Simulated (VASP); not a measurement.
# SiC (P6_3mc) in VASP: further runs

The runs below take SiC through elastic constants, with LDA.

All numbers are computed with VASP 6.6.1; they aren't measurements. Logs are shortened: lines on timing, memory, paths and dates and some standing lists are left out, and cuts for length are marked.

## 1. The cell of the first run

The structure is hexagonal, space group P6_3mc (No. 186). Conventional cell: a = 3.052 Å, b = 3.052 Å, c = 5.009 Å, α = 90.00°, β = 90.00°, γ = 120.00°. Si (site symmetry 3m) has 4 C at 1.87 to 1.88 Å within 2.5 Å. Within 2.5 Å of C (site symmetry 3m) lie 4 Si at 1.87 to 1.88 Å.

## 2. Elastic constants, LDA

Contents of INCAR:

```
PREC = Accurate ; ENCUT = 600
EDIFF = 1E-8 ; ISMEAR = 0
SIGMA = 0.01 ; LREAL = F
LASPH = T ; NELM = 100
ALGO = Normal ; ISIF = 3
LWAVE = F ; LCHARG = T
GGA = CA ; IBRION = 6
NFREE = 2 ; POTIM = 0.015
NSW = 1
```

Contents of KPOINTS:

```
regular mesh
0
Gamma
  8 8 6
```

Contents of POSCAR:

```
SiC
1.0
    3.0521137261      0.0000000000      0.0000000000
   -1.5260568630      2.6432080220      0.0000000000
    0.0000000000      0.0000000000      5.0086155207
Si C
2 2
Direct
    0.3333333333      0.6666666667      0.0045917126
    0.6666666667      0.3333333333      0.5045917126
    0.3333333333      0.6666666667      0.3804082874
    0.6666666667      0.3333333333      0.8804082874
```

Potentials or basis: VASP PAW LDA potentials, release 64 (Si, C).

On the command line:

```bash
cat potpaw_LDA.64/Si/POTCAR potpaw_LDA.64/C/POTCAR > POTCAR
mpirun -np 1 vasp_std > vasp.out
```

OUTCAR:

```text
PREC = Accurate
   ENCUT = 600
   EDIFF = 1E-8
   ISMEAR = 0
   LREAL = F
   LASPH = T
   NELM = 100
   ISIF = 3
   GGA = CA
   IBRION = 6
   NFREE = 2
   POTIM = 0.015
   NSW = 1

 ion  position               nearest neighbor table
   1  0.333  0.667  0.005-   4 1.87   4 1.87   4 1.87   3 1.88   2 3.06   2 3.06   2 3.06   2 3.06
                             2 3.06   2 3.06
   2  0.667  0.333  0.505-   3 1.87   3 1.87   3 1.87   4 1.88   1 3.06   1 3.06   1 3.06   1 3.06
                             1 3.06   1 3.06
   3  0.333  0.667  0.380-   2 1.87   2 1.87   2 1.87   1 1.88
   4  0.667  0.333  0.880-   1 1.87   1 1.87   1 1.87   2 1.88

  LATTYP: Found a hexagonal cell.
 ALAT       =     3.0521137261
 C/A-ratio  =     1.6410317472

  Lattice vectors:

 A1 = (   3.0521137261,   0.0000000000,   0.0000000000)
 A2 = (  -1.5260568630,   2.6432080220,   0.0000000000)
 A3 = (   0.0000000000,   0.0000000000,   5.0086155207)

Analysis of symmetry for initial positions (statically):
=====================================================================
 Subroutine PRICEL returns:
 Original cell was already a primitive cell.

 Routine SETGRP: Setting up the symmetry group for a
 hexagonal supercell.

 Subroutine GETGRP returns: Found 12 space group operations
 (whereof  6 operations were pure point group operations)
 out of a pool of 24 trial point group operations.

The static configuration has the point symmetry C_3v.
 The point group associated with its full space group is C_6v.

Analysis of symmetry for dynamics (positions and initial velocities):
=====================================================================
 Subroutine PRICEL returns:
 Original cell was already a primitive cell.

 Routine SETGRP: Setting up the symmetry group for a
 hexagonal supercell.

 Subroutine GETGRP returns: Found 12 space group operations
 (whereof  6 operations were pure point group operations)
 out of a pool of 24 trial point group operations.

The dynamic configuration has the point symmetry C_3v.
 The point group associated with its full space group is C_6v.

 Subroutine INISYM returns: Found 12 space group operations
 (whereof  6 operations are pure point group operations),
 and found     1 'primitive' translations

----------------------------------------------------------------------------------------

                                     Primitive cell

  volume of cell :      40.4064

  direct lattice vectors                    reciprocal lattice vectors
     3.052113726  0.000000000  0.000000000     0.327641789  0.189164075  0.000000000
    -1.526056863  2.643208022  0.000000000     0.000000000  0.378328150  0.000000000
     0.000000000  0.000000000  5.008615521     0.000000000  0.000000000  0.199655972

  length of vectors
     3.052113726  3.052113726  5.008615521     0.378328150  0.378328150  0.199655972

  position of ions in fractional coordinates (direct lattice)
     0.333333333  0.666666667  0.004591713
     0.666666667  0.333333333  0.504591713
     0.333333333  0.666666667  0.380408287
     0.666666667  0.333333333  0.880408287

  ion indices of the primitive-cell ions
   primitive index   ion index
                 1           1
                 2           2
                 3           3
                 4           4

----------------------------------------------------------------------------------------

 KPOINTS: regular mesh

Automatic generation of k-mesh.
 Grid dimensions read from file:
 generate k-points for:    8    8    6

 Generating k-lattice:

  Cartesian coordinates                     Fractional coordinates (reciprocal lattice)
     0.040955224  0.023645509  0.000000000     0.125000000 -0.000000000  0.000000000
     0.000000000  0.047291019  0.000000000     0.000000000  0.125000000  0.000000000
     0.000000000  0.000000000  0.033275995     0.000000000  0.000000000  0.166666667

  Length of vectors
     0.047291019  0.047291019  0.033275995

  Shift w.r.t. Gamma in fractional coordinates (k-lattice)
     0.000000000  0.000000000  0.000000000

[... 71 lines left out ...]
  volume/ion in A,a.u.               =      10.10        68.17
  Fermi-wavevector in a.u.,A,eV,Ry     =   1.202167  2.271767 19.663224  1.445206
  Thomas-Fermi vector in A             =   2.337956
   LORBIT       =      0    0 simple, 1 ext, 2 COOP (PROOUT), +10 PAW based schemes
   GGA     = CA    functional components
   LHFCALC =     F    Hartree Fock is set to
   AEXX    =    0.0000 exact exchange contribution
   IVDW    =     0    specifies the selected vdW correction
   LEPSILON=     F    determine dielectric tensor
   LRPA    =     F    only Hartree local field effects (RPA)
 finite differences with symmetry
 non-spin polarized calculation
 Gauss-broadening in eV      SIGMA  =   0.01
  energy-cutoff  :      600.00
  volume of cell :       40.41
 maximum number of plane-waves:      1364
   NGX = 13   NGY = 13   NGZ = 21

--------------------------------------- Ionic step        1  -------------------------------------------

 number of electron      15.9999998 magnetization

 Free energy of the ion-electron system (eV)
  ---------------------------------------------------
  ext. energy  EPLUGINS =         0.00000000
  ---------------------------------------------------
  free energy    TOTEN  =       -33.27791803 eV

  energy without entropy =      -33.27791803  energy(sigma->0) =      -33.27791803

------------------------ aborting loop because EDIFF is reached ----------------------------------------

  FORCE on cell =-STRESS in cart. coord.  units (eV):
  Direction    XX          YY          ZZ          XY          YZ          ZX
  --------------------------------------------------------------------------------------
  -------------------------------------------------------------------------------------
  Total        0.3127055      0.3127055      0.3149058      0.0000000      0.0000000     -0.0000000
  in kB       12.3992756     12.3992756     12.4865232      0.0000000      0.0000000     -0.0000000
  external PRESSURE =      12.4283582 kB  Pullay stress =       0.0000000 kB
[... 95 lines left out ...]
  FREE ENERGIE OF THE ION-ELECTRON SYSTEM (eV)
  ---------------------------------------------------
  free  energy   TOTEN  =       -33.2562048692 eV

  energy  without entropy=      -33.2562048692  energy(sigma->0) =      -33.25620487

[... ionic steps 4 to 18 ...]

--------------------------------------- Ionic step       19  -------------------------------------------

 number of electron      15.9999998 magnetization

------------------------ aborting loop because EDIFF is reached ----------------------------------------
[... 71 lines left out ...]
--------------------------------------- Ionic step       21  -------------------------------------------

 number of electron      15.9999998 magnetization

 Free energy of the ion-electron system (eV)
  ---------------------------------------------------
  ext. energy  EPLUGINS =         0.00000000
  ---------------------------------------------------
  free energy    TOTEN  =       -33.27505328 eV

  energy without entropy =      -33.27505328  energy(sigma->0) =      -33.27505328

 E-fermi :   8.5731     XC(G=0): -11.6510

 val. band max:        8.5038575644   @ k =   0.0000   0.0000   0.0000
 cond. band min:      10.8227810283   @ k =   0.3750   0.2500   0.0000
 fundamental gap:      2.3189234639
 Fermi energy:         8.5731129880

 k-point     1 :       0.0000    0.0000    0.0000
  band No.  band energies     occupation
      1      -7.1830      2.00000
      2      -3.4657      2.00000
      3      -0.3938      2.00000
      4       7.1698      2.00000
      5       7.1698      2.00000
      6       8.3256      2.00000
      7       8.5039      2.00000
      8       8.5039      2.00000
      9      13.4475      0.00000
     10      14.9532      0.00000
     11      15.1776      0.00000
     12      15.1776      0.00000
[... 331 lines left out ...]
 k-point    24 :       0.3750   -0.0000    0.3333
  band No.  band energies     occupation
      1      -4.3218      2.00000
      2      -2.9591      2.00000
      3       0.8367      2.00000
      4       2.1293      2.00000
      5       4.3783      2.00000
      6       5.7456      2.00000
      7       6.6565      2.00000
      8       6.7733      2.00000
      9      11.5944      0.00000
     10      12.4266      0.00000
     11      14.2405      0.00000
     12      15.8214      0.00000

 [... further k-points ...]
[... 5 lines left out ...]
  --------------------------------------------------------------------------------------
  -------------------------------------------------------------------------------------
  Total        0.2322937      0.2322937      0.4813400      0.0000000      0.0000000      0.0000000
  in kB        9.2108205      9.2108205     19.0859079      0.0000000      0.0000000      0.0000000
  external PRESSURE =      12.5025163 kB  Pullay stress =       0.0000000 kB
[... 19 lines left out ...]
  FREE ENERGIE OF THE ION-ELECTRON SYSTEM (eV)
  ---------------------------------------------------
  free  energy   TOTEN  =       -33.2750532845 eV

  energy  without entropy=      -33.2750532845  energy(sigma->0) =      -33.27505328

 INTERNAL STRAIN TENSORS FROM STRAINED CELLS
 ============================================

 INTERNAL STRAIN TENSOR FOR ION    1 for displacements in x,y,z  (eV/Angst):
          X           Y           Z          XY          YZ          ZX
  --------------------------------------------------------------------------------
  x    -0.00000     0.00000     0.00000    -8.42632    -0.00000    -6.25124
  y    -8.44500     8.47202     0.00000    -0.00001    -6.24378    -0.00001
  z    -5.47906    -5.48389    10.47636    -0.00078    -0.00414    -0.00002

 INTERNAL STRAIN TENSORS FROM DISPLACED ATOMS
 ============================================

 INTERNAL STRAIN TENSOR FOR ION    1 for displacements in x,y,z  (eV/Angst):
          X           Y           Z          XY          YZ          ZX
  --------------------------------------------------------------------------------
  x    -0.00000     0.00000     0.00000    -8.43809    -0.00000    -6.25401
  y    -8.43809     8.43809     0.00000     0.00000    -6.25401    -0.00000
  z    -5.46033    -5.46033    10.41432    -0.00000     0.00000     0.00000

 INTERNAL STRAIN TENSOR FOR ION    4 for displacements in x,y,z  (eV/Angst):
          X           Y           Z          XY          YZ          ZX
  --------------------------------------------------------------------------------
  x     0.00000    -0.00000     0.00000    10.11693     0.00000     6.25267
  y    10.11693   -10.11693     0.00000    -0.00000     6.25267     0.00000
  z     5.46235     5.46235   -10.41831     0.00000    -0.00000     0.00000

 Eigenvectors and eigenvalues of the dynamical matrix
 ----------------------------------------------------

   1 f  =   25.355255 THz   159.311763 2PiTHz  845.760257 cm-1   104.860860 meV
             X         Y         Z           dx          dy          dz
     -0.000000  1.762139  0.022998     0.000000    0.000000   -0.005171
      1.526057  0.881069  2.527306     0.000000    0.000000    0.005171
     -0.000000  1.762139  1.905319    -0.000000   -0.000000   -0.707088
      1.526057  0.881069  4.409627    -0.000000   -0.000000    0.707088
[... 71 lines left out ...]
  12 f/i=    0.000949 THz     0.005961 2PiTHz    0.031644 cm-1     0.003923 meV
             X         Y         Z           dx          dy          dz
     -0.000000  1.762139  0.022998    -0.362335    0.467886   -0.000000
      1.526057  0.881069  2.527306    -0.362335    0.467886   -0.000000
     -0.000000  1.762139  1.905319    -0.236974    0.306006   -0.000000
      1.526057  0.881069  4.409627    -0.236974    0.306006   -0.000000

--------------------------------------------------------------------------------------------------------

 ELASTIC MODULI CONTR FROM IONIC RELAXATION (kBar)
 Direction    XX          YY          ZZ          XY          YZ          ZX
 --------------------------------------------------------------------------------
 XX        -532.1417    277.6571    242.6870     -0.0000     -0.0000     -0.0000
 YY         277.6571   -532.1417    242.6870     -0.0000      0.0000      0.0000
 ZZ         242.6870    242.6870   -462.8726      0.0000      0.0000     -0.0000
 XY          -0.0000     -0.0000      0.0000   -404.8994     -0.0000      0.0000
 YZ          -0.0000      0.0000      0.0000     -0.0000   -154.5819     -0.0000
 ZX          -0.0000      0.0000     -0.0000     -0.0000     -0.0000   -154.5819
 --------------------------------------------------------------------------------

 TOTAL ELASTIC MODULI (kBar)
 Direction    XX          YY          ZZ          XY          YZ          ZX
 --------------------------------------------------------------------------------
 XX        5259.8327   1172.7002    599.8315      0.0000     -0.0000     -0.0000
 YY        1172.7002   5259.8327    599.8315      0.0000      0.0000      0.0000
 ZZ         599.8315    599.8315   5704.2003      0.0000      0.0000     -0.0000
 XY           0.0000      0.0000      0.0000   2043.5663     -0.0000      0.0000
 YZ          -0.0000      0.0000      0.0000     -0.0000   1552.0853      0.0000
 ZX          -0.0000      0.0000     -0.0000     -0.0000      0.0000   1552.0853
 --------------------------------------------------------------------------------
```

Wall time 13 min (1 thread of Intel Xeon 8259CL, shared host); peak memory 0.31 GiB.

Results:

* Voigt bulk modulus: 234 GPa
* Highest phonon frequency at Γ, LO-TO splitting left out: 846 cm⁻¹

Phonon frequencies in cm⁻¹ (negative: imaginary):
```tsv
q point	frequencies
(0.000, 0.000, 0.000)	0 0 0 258 258 601 773 773 775 805 805 846
```

Elastic tensor in Voigt notation (GPa, in the Cartesian axes of the cell as first typed):
```
527 119  61   0   0   0
119 527  61   0   0   0
 61  61 572   0   0   0
  0   0   0 155   0   0
  0   0   0   0 155   0
  0   0   0   0   0 204
```

Clamped-ion elastic tensor (GPa):
```
580  91  37   0   0   0
 91 580  37   0   0   0
 37  37 618   0   0   0
  0   0   0 171   0   0
  0   0   0   0 171   0
  0   0   0   0   0 245
```

Note on the elastic constants: the cell is under a pressure of 1.2 GPa, the mean of the first three numbers on the first "in kB" line of OUTCAR. VASP's IBRION = 6 tables leave the pressure out of the nine constants of the upper-left block (C11, C12, …, C33). This is a convention, and it matters only for a stressed cell: the moduli and the test of stability need the slopes of stress against strain, which include it. So 1.2 GPa was added to those nine, and the others, such as C44, are unchanged. That makes C11 527 GPa in place of 526, and the Voigt bulk modulus 234 GPa in place of 233. The table in the OUTCAR excerpt is as VASP printed it.

Caveat: the cell is under stress, which shifts elastic constants.

## 3. Elastic constants, LDA

This run uses another cell than the first one, of 10.14 Å³/atom.

Contents of INCAR:

```
SYSTEM = SiC
PREC = Accurate
ENCUT = 600
EDIFF = 1E-8
ISMEAR = 0
SIGMA = 0.01
LREAL = .False.
LASPH = .True.
NELM = 60
ALGO = Normal
ISIF = 3
LWAVE = .False.
LCHARG = .True.
GGA = CA
IBRION = 6
NFREE = 2
POTIM = 0.015
NSW = 1
```

Contents of KPOINTS:

```
regular mesh
0
Gamma
  8 8 6
  0 0 0
```

Contents of POSCAR:

```
SiC
1.0
    3.0563647925      0.0000000000      0.0000000000
   -1.5281823962      2.6468895535      0.0000000000
    0.0000000000      0.0000000000      5.0159020124
Si C
2 2
Direct
    0.3333333333      0.6666666667      0.0045955262
    0.6666666667      0.3333333333      0.5045955262
    0.3333333333      0.6666666667      0.3804044738
    0.6666666667      0.3333333333      0.8804044738
```

Potentials or basis: VASP PAW LDA potentials, release 64 (Si, C).

On the command line:

```bash
cat potpaw_LDA.64/Si/POTCAR potpaw_LDA.64/C/POTCAR > POTCAR
mpirun -np 1 vasp_std > vasp.out
```

Wall time 11 min (1 thread of Intel Xeon 8259CL, shared host); peak memory 0.31 GiB.

It converged, with:

```yaml
Voigt_bulk_modulus: 230 GPa
Highest_phonon_frequency_at_Γ_LO-TO_splitting_left_out: 842 cm⁻¹
```

Phonon frequencies in cm⁻¹ (negative: imaginary):
```tsv
q point	frequencies
(0.000, 0.000, 0.000)	0 0 0 258 258 599 768 768 771 801 801 842
```

Elastic tensor in Voigt notation (GPa, in the Cartesian axes of the cell as first typed):
```
522 115  58   0   0   0
115 522  58   0   0   0
 58  58 566   0   0   0
  0   0   0 155   0   0
  0   0   0   0 155   0
  0   0   0   0   0 204
```

Clamped-ion elastic tensor (GPa):
```
573  88  35   0   0   0
 88 573  35   0   0   0
 35  35 610   0   0   0
  0   0   0 170   0   0
  0   0   0   0 170   0
  0   0   0   0   0 243
```
